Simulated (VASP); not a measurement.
# BeH2O2 (P1) in VASP: electric field gradients with r2SCAN

Aim: the electric field gradients of BeH2O2 with r2SCAN.

Everything below comes from runs of VASP 6.6.1. Logs are shortened: lines on timing, memory, paths and dates and some standing lists are left out, and cuts for length are marked.

### Step 1. The cell of the first run

The typed cell holds 20 atoms: a = 4.534 Å, b = 4.625 Å, c = 7.038 Å, α = 90.00°, β = 90.00°, γ = 90.00°.

### Step 2. Electric field gradients, r2SCAN (atom 4 (Be) moved by 0.10 Å)

POSCAR

```
BeH2O2
1.0
    4.5336000000      0.0000000000      0.0000000000
    0.0000000000      4.6255000000      0.0000000000
    0.0000000000      0.0000000000      7.0384000000
Be H O
4 8 8
Direct
    0.0364798067      0.7002019792      0.6260597783
    0.4635201933      0.2997980208      0.1260597783
    0.5364798067      0.7997980208      0.3739402217
    0.9635201933      0.2218212636      0.8739402217
    0.2726927173      0.0931750884      0.5686851651
    0.2273072827      0.9068249116      0.0686851651
    0.7726927173      0.4068249116      0.4313148349
    0.7273072827      0.5931750884      0.9313148349
    0.3531494969      0.4245371716      0.7819456212
    0.1468505031      0.5754628284      0.2819456212
    0.8531494969      0.0754628284      0.2180543788
    0.6468505031      0.9245371716      0.7180543788
    0.1824436033      0.1102862825      0.0495002097
    0.3175563967      0.8897137175      0.5495002097
    0.6824436033      0.3897137175      0.9504997903
    0.8175563967      0.6102862825      0.4504997903
    0.1557047981      0.4080398226      0.7286911842
    0.3442952019      0.5919601774      0.2286911842
    0.6557047981      0.0919601774      0.2713088158
    0.8442952019      0.9080398226      0.7713088158
```

INCAR.step1

```
SYSTEM = BeH2O2
PREC     = Accurate       ! precision mode
ENCUT    = 520            ! plane-wave cutoff, eV
ISMEAR   = -1             ! smearing method
SIGMA    = 0.02           ! smearing width, eV
LREAL    = Auto         
LASPH    = .True.         ! aspherical terms in the spheres
NELM     = 80             ! most SCF steps
NBANDS   = 48             ! bands
GGA      = PE             ! functional
ALGO     = Normal         ! electronic algorithm
EDIFF    = 1E-4           ! SCF threshold, eV
LWAVE    = .True.         ! write WAVECAR
LCHARG   = .False.        ! write CHGCAR
```

INCAR.step2

```
SYSTEM = BeH2O2
PREC     = Accurate       ! precision mode
ENCUT    = 520            ! plane-wave cutoff, eV
EDIFF    = 1E-8           ! SCF threshold, eV
ISMEAR   = -1             ! smearing method
SIGMA    = 0.02           ! smearing width, eV
LREAL    = Auto         
LASPH    = .True.         ! aspherical terms in the spheres
NELM     = 80             ! most SCF steps
ALGO     = Normal         ! electronic algorithm
ISIF     = 2              ! what is computed and relaxed
LWAVE    = .False.        ! write WAVECAR
LCHARG   = .False.        ! write CHGCAR
METAGGA  = R2SCAN         ! meta-GGA
LMIXTAU  = .True.       
LEFG     = .True.       
NBANDS   = 48             ! bands
ISTART   = 1
```

KPOINTS

```
regular mesh
0
Gamma
  5 5 3
  0 0 0
```

Potentials or basis: VASP PAW PBE potentials, release 64 (Be, H, O).

Run with:

```
$ cat potpaw_PBE.64/Be/POTCAR potpaw_PBE.64/H/POTCAR potpaw_PBE.64/O/POTCAR > POTCAR
$ cp INCAR.step1 INCAR
$ mpirun -np 1 vasp_std > vasp.out
$ cp INCAR.step2 INCAR
$ mpirun -np 1 vasp_std > vasp.out
```

OUTCAR:

```text
SYSTEM = BeH2O2
   PREC = Accurate
   ENCUT = 520
   EDIFF = 1E-8
   ISMEAR = -1
   LREAL = Auto
   LASPH = .True.
   NELM = 80
   ISIF = 2
   METAGGA = R2SCAN
   ISTART = 1

 ion  position               nearest neighbor table
   1  0.036  0.700  0.626-  17 1.62  14 1.64  16 1.64  20 1.65
   2  0.464  0.300  0.126-  18 1.62  13 1.64  15 1.64  19 1.65
   3  0.536  0.800  0.374-  19 1.62  16 1.64  14 1.64  18 1.65
   4  0.964  0.222  0.874-  15 1.59  17 1.60  13 1.67  20 1.71
   5  0.273  0.093  0.569-  14 0.97
   6  0.227  0.907  0.069-  13 0.97
   7  0.773  0.407  0.431-  16 0.97
   8  0.727  0.593  0.931-  15 0.97
   9  0.353  0.425  0.782-  17 0.97
  10  0.147  0.575  0.282-  18 0.97
  11  0.853  0.075  0.218-  19 0.97
  12  0.647  0.925  0.718-  20 0.97
  13  0.182  0.110  0.050-   6 0.97   2 1.64   4 1.67
  14  0.318  0.890  0.550-   5 0.97   1 1.64   3 1.64
  15  0.682  0.390  0.950-   8 0.97   4 1.59   2 1.64
  16  0.818  0.610  0.450-   7 0.97   3 1.64   1 1.64
  17  0.156  0.408  0.729-   9 0.97   4 1.60   1 1.62
  18  0.344  0.592  0.229-  10 0.97   2 1.62   3 1.65
  19  0.656  0.092  0.271-  11 0.97   3 1.62   2 1.65
  20  0.844  0.908  0.771-  12 0.97   1 1.65   4 1.71

  LATTYP: Found a simple orthorhombic cell.
 ALAT       =     4.5336000000
 B/A-ratio  =     1.0202708664
 C/A-ratio  =     1.5524969119

  Lattice vectors:

 A1 = (   4.5336000000,   0.0000000000,   0.0000000000)
 A2 = (   0.0000000000,   4.6255000000,   0.0000000000)
 A3 = (   0.0000000000,   0.0000000000,   7.0384000000)

Analysis of symmetry for initial positions (statically):
=====================================================================
 Subroutine PRICEL returns:
 Original cell was already a primitive cell.

 Routine SETGRP: Setting up the symmetry group for a
 simple orthorhombic supercell.

 Subroutine GETGRP returns: Found  1 space group operations
 (whereof  1 operations were pure point group operations)
 out of a pool of  8 trial point group operations.

[... 210 lines left out ...]
      4     -19.2670      2.00000
      5     -19.2031      2.00000
      6     -19.1749      2.00000
[... 1117 lines left out ...]
     43      12.8983      0.00000
     44      13.1056      0.00000

 [... further k-points ...]

 [bands above 44 left out]

------------------------ aborting loop because EDIFF is reached ----------------------------------------

  FORCE on cell =-STRESS in cart. coord.  units (eV):
  Direction    XX          YY          ZZ          XY          YZ          ZX
  --------------------------------------------------------------------------------------
  -------------------------------------------------------------------------------------
  Total       -0.1122944      0.0831514     -1.1217727     -0.1527405     -0.1789257     -0.3933967
  in kB       -1.2189694      0.9026191    -12.1769804     -1.6580167     -1.9422605     -4.2703697
  external PRESSURE =      -4.1644436 kB  Pullay stress =       0.0000000 kB

 VOLUME and BASIS-vectors are now :
 -----------------------------------------------------------------------------
  energy-cutoff  :      520.00
  volume of cell :      147.60
      direct lattice vectors                 reciprocal lattice vectors
     4.533600000  0.000000000  0.000000000     0.220575260  0.000000000  0.000000000
     0.000000000  4.625500000  0.000000000     0.000000000  0.216192844  0.000000000
     0.000000000  0.000000000  7.038400000     0.000000000  0.000000000  0.142077745

 POSITION                                       TOTAL-FORCE (eV/Angst)
 -----------------------------------------------------------------------------------
      0.16538      3.23878      4.40646        -0.068787      0.251043      0.005885
      2.10142      1.38672      0.88726        -0.091451     -0.114986      0.097728
      2.43218      3.69947      2.63194         0.016019      0.061843      0.016903
      4.36822      1.02603      6.15114         0.045549     -1.640778      0.059032
      1.23628      0.43098      4.00263        -0.034578      0.076027      0.036532
      1.03052      4.19452      0.48343        -0.033286     -0.104799     -0.057744
[... 12 lines left out ...]
      2.97270      0.42536      1.90958        -0.079061      0.038307      0.060084
      3.82770      4.20014      5.42878         0.183428      0.305652      0.186541
 -----------------------------------------------------------------------------------
    total drift:                               -0.000501      0.000378     -0.000189

  FREE ENERGIE OF THE ION-ELECTRON SYSTEM (eV)
  ---------------------------------------------------
  free  energy   TOTEN  =      -129.3108244582 eV

  energy  without entropy=     -129.3108244582  energy(sigma->0) =     -129.31082446

 Electric field gradients (V/A^2)
---------------------------------------------------------------------
 ion       V_xx      V_yy      V_zz      V_xy      V_xz      V_yz
---------------------------------------------------------------------
   1      -0.258    -0.548     0.806     0.137    -0.167     0.050
   2      -0.238    -0.760     0.997     0.015     0.137    -0.516
   3      -0.159    -0.620     0.779    -0.053     0.393     0.342
   4      -1.716     0.696     1.020     0.984     2.681     1.282
   5     -16.552    35.513   -18.961   -10.823    -2.166     6.607
   6     -16.527    35.509   -18.982   -10.714     2.058    -6.398
[... 12 lines left out ...]
  19      85.320   -45.764   -39.556   -16.226   -53.409   -17.614
  20      85.022   -42.653   -42.369   -16.815    53.158    15.801
---------------------------------------------------------------------

 Electric field gradients after diagonalization (V/A^2)
 (convention: |V_zz| > |V_xx| > |V_yy|)
----------------------------------------------------------------------
 ion       V_xx      V_yy      V_zz     asymmetry (V_yy - V_xx)/ V_zz
----------------------------------------------------------------------
   1      -0.611    -0.222     0.832       0.467
   2      -0.904    -0.246     1.149       0.573
   3      -0.739    -0.241     0.980       0.509
   4      -3.366    -0.198     3.564       0.889
   5     -20.237   -18.266    38.503       0.051
   6     -20.154   -18.252    38.406       0.050
[... 12 lines left out ...]
  19     -75.841   -29.766   105.607       0.436
  20     -74.990   -30.048   105.038       0.428
----------------------------------------------------------------------

           NMR quadrupolar parameters

 Cq : quadrupolar parameter    Cq=e*Q*V_zz/h
 eta: asymmetry parameters     (V_yy - V_xx)/ V_zz
 Q  : nuclear electric quadrupole moment in mb (millibarn)
----------------------------------------------------------------------
 ion       Cq(MHz)       eta       Q (mb)
----------------------------------------------------------------------
   1       0.002       0.467       1.000
   2       0.003       0.573       1.000
   3       0.002       0.509       1.000
   4       0.009       0.889       1.000
   5       0.093       0.051       1.000
   6       0.093       0.050       1.000
[... 12 lines left out ...]
  19       0.255       0.436       1.000
  20       0.254       0.428       1.000
----------------------------------------------------------------------
```

OSZICAR.step1:

```text
N       E                     dE             d eps       ncg     rms          rms(c)
DAV:   1     0.321255108174E+03    0.32126E+03   -0.33263E+04  3648   0.124E+03
DAV:   2    -0.104641608909E+03   -0.42590E+03   -0.41185E+03  4560   0.299E+02
DAV:   3    -0.127901852210E+03   -0.23260E+02   -0.23146E+02  4736   0.742E+01
DAV:   4    -0.128161395200E+03   -0.25954E+00   -0.25910E+00  4544   0.922E+00
DAV:   5    -0.128165363784E+03   -0.39686E-02   -0.39671E-02  4584   0.106E+00    0.202E+01
DAV:   6    -0.116601149812E+03    0.11564E+02   -0.35926E+01  4208   0.272E+01    0.693E+00
DAV:   7    -0.116304504314E+03    0.29665E+00   -0.11557E+00  4512   0.497E+00    0.450E+00
DAV:   8    -0.116175936649E+03    0.12857E+00   -0.45669E-01  4560   0.362E+00    0.656E-01
DAV:   9    -0.116173173783E+03    0.27629E-02   -0.33998E-02  4536   0.884E-01    0.210E-01
DAV:  10    -0.116178043950E+03   -0.48702E-02   -0.65218E-03  4248   0.351E-01    0.111E-01
DAV:  11    -0.116178613549E+03   -0.56960E-03   -0.90558E-04  4424   0.160E-01    0.245E-02
DAV:  12    -0.116178688251E+03   -0.74702E-04   -0.85457E-05  3120   0.488E-02
   1 F= -.11617869E+03 E0= -.11617869E+03  d E =-.724606E-12
```

Run time: 9.5 min. Hardware: 1 thread of Intel Xeon 6975P-C (Granite Rapids), shared host; peak memory 0.36 GiB.

Results:

* Free energy: -129.3108 eV
* Pressure: -0.4 GPa
* Largest force: 1.642 eV/Å
* Band gap on the k mesh: 6.05 eV
* Largest electric field gradient by atom: Be +0.8, +1.1, +1.0, +3.6; H +38.5, +38.4, +38.3, +37.9, +37.8, +37.7, +38.1 (each value once); O +109.8, +108.5, +104.0, +106.5, +107.3, +106.2, +105.6, +105.0 V/Å²

Forces on the atoms (eV/Å):
```
Be  -0.069  0.251  0.006
Be  -0.091 -0.115  0.098
Be   0.016  0.062  0.017
Be   0.046 -1.641  0.059
H   -0.035  0.076  0.037
H   -0.033 -0.105 -0.058
H   -0.036 -0.165 -0.055
H   -0.077  0.389 -0.032
H    0.178  0.006  0.027
H   -0.151 -0.002  0.065
H    0.173 -0.016 -0.086
H   -0.107 -0.009 -0.042
O   -0.024  0.408  0.009
O    0.027 -0.090 -0.040
O   -0.172  0.261  0.026
O    0.054  0.035 -0.013
O    0.101  0.306 -0.174
O    0.095  0.005 -0.089
O   -0.079  0.038  0.060
O    0.183  0.306  0.187
```

Stress tensor (GPa, compression positive):
```
-0.12 -0.17 -0.43
-0.17  0.09 -0.19
-0.43 -0.19 -1.22
```

Levels at points of the mesh, in eV from the valence-band top:
| k point | band 28 | band 29 | band 30 | band 31 | band 32 | band 33 | band 34 | band 35 | band 36 | band 37 |
| --- | --- | --- | --- | --- | --- | --- | --- | --- | --- | --- |
| (0.00, 0.00, 0.00) | -0.40 | -0.36 | -0.20 | -0.11 | 0.00 | 6.05 | 9.11 | 9.38 | 9.82 | 9.92 |

Electric field gradients, principal values (V/Å²):
```csv
atom,least,middle,greatest (by size)
1 Be,-0.222,-0.611,0.832
2 Be,-0.246,-0.904,1.149
3 Be,-0.241,-0.739,0.980
4 Be,-0.198,-3.366,3.564
5 H,-18.266,-20.237,38.503
6 H,-18.252,-20.154,38.406
7 H,-18.123,-20.149,38.272
8 H,-17.842,-20.104,37.946
9 H,-18.067,-19.736,37.803
10 H,-18.014,-19.780,37.795
11 H,-17.936,-19.804,37.740
12 H,-18.163,-19.889,38.051
13 O,-32.481,-77.285,109.766
14 O,-30.251,-78.261,108.513
15 O,-28.644,-75.318,103.961
16 O,-29.458,-77.083,106.540
17 O,-33.818,-73.496,107.314
18 O,-30.498,-75.717,106.215
19 O,-29.766,-75.841,105.607
20 O,-30.048,-74.990,105.038
```

Caveat: the cell differs from its parent crystal (atom 4 (Be) moved by 0.10 Å); without QUAD_EFG the Cq values of the log hold for a quadrupole moment of 1 mb, not for the nuclei; the PAW data sets were made with another functional, which shifts forces and pressure a little. A k mesh can miss the band edges.
